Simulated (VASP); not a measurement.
# SnO2: elastic constants with PBEsol

The system is SnO2.

```xyz
3
Lattice="0.0000 2.5741 2.5741 2.5741 0.0000 2.5741 2.5741 2.5741 0.0000" Properties=species:S:1:pos:R:3 pbc="T T T"
Sn    0.0000    0.0000    0.0000
O     3.8612    3.8612    3.8612
O     1.2871    1.2871    1.2871
```

| Property | Result |
| --- | --- |
| Program | VASP 6.6.1 |
| Task | elastic constants |
| Functional | PBEsol |
| Potentials or basis | VASP PAW PBE potentials, release 64 (Sn_d, O) |
| Cutoff | 600 eV |
| k mesh | 7 × 7 × 7 |
| Occupations | fermi-dirac, width 0.05 eV |
| Spin | no spin polarisation |
| Dipole correction | no |
| Ions in elastic constants | relaxed |
| Further INCAR settings | ALGO = Normal; EDIFF = 1e-08; NBANDS = 20; IBRION = 6; POTIM = 0.015; NSW = 1; ISIF = 3 |

The elastic constants C11, C12, C44 are 448, 40, 10 GPa. The voigt bulk modulus is 176 GPa and the highest phonon frequency at Γ, LO-TO splitting left out is 491 cm⁻¹.

Phonon frequencies in cm⁻¹ (negative: imaginary):
| q point | frequencies |
| --- | --- |
| (0.000, 0.000, 0.000) | 0 0 0 284 284 284 491 491 491 |

Elastic tensor in Voigt notation (GPa, in the Cartesian axes of the cell as first typed):
```
448  40  40   0   0   0
 40 448  40   0   0   0
 40  40 448   0   0   0
  0   0   0  10   0   0
  0   0   0   0  10   0
  0   0   0   0   0  10
```

Clamped-ion elastic tensor (GPa):
```
448  40  40   0   0   0
 40 448  40   0   0   0
 40  40 448   0   0   0
  0   0   0  12   0   0
  0   0   0   0  12   0
  0   0   0   0   0  12
```

Run time: 20 min on 1 thread of Intel(R) Xeon(R) Platinum 8375C CPU @ 2.90GHz (Ice Lake) (shared host), peak memory 0.28 GiB.

Note on the elastic constants: the cell is under a tension of 6.6 GPa (a pressure of −6.6 GPa), the mean of the first three numbers on the first "in kB" line of OUTCAR. By the convention of its IBRION = 6 tables, VASP leaves the pressure out of the nine constants of the upper-left block (C11, C12, …, C33). The slopes of stress against strain, which give the moduli and decide stability, include it. So 6.6 GPa was taken from those nine, and the others, such as C44, are unchanged. That makes C11 448 GPa in place of 454, and the Voigt bulk modulus 176 GPa in place of 182.

Caveat: the cell is under stress, which shifts elastic constants; the PAW data sets were made with another functional, which shifts forces and pressure a little.
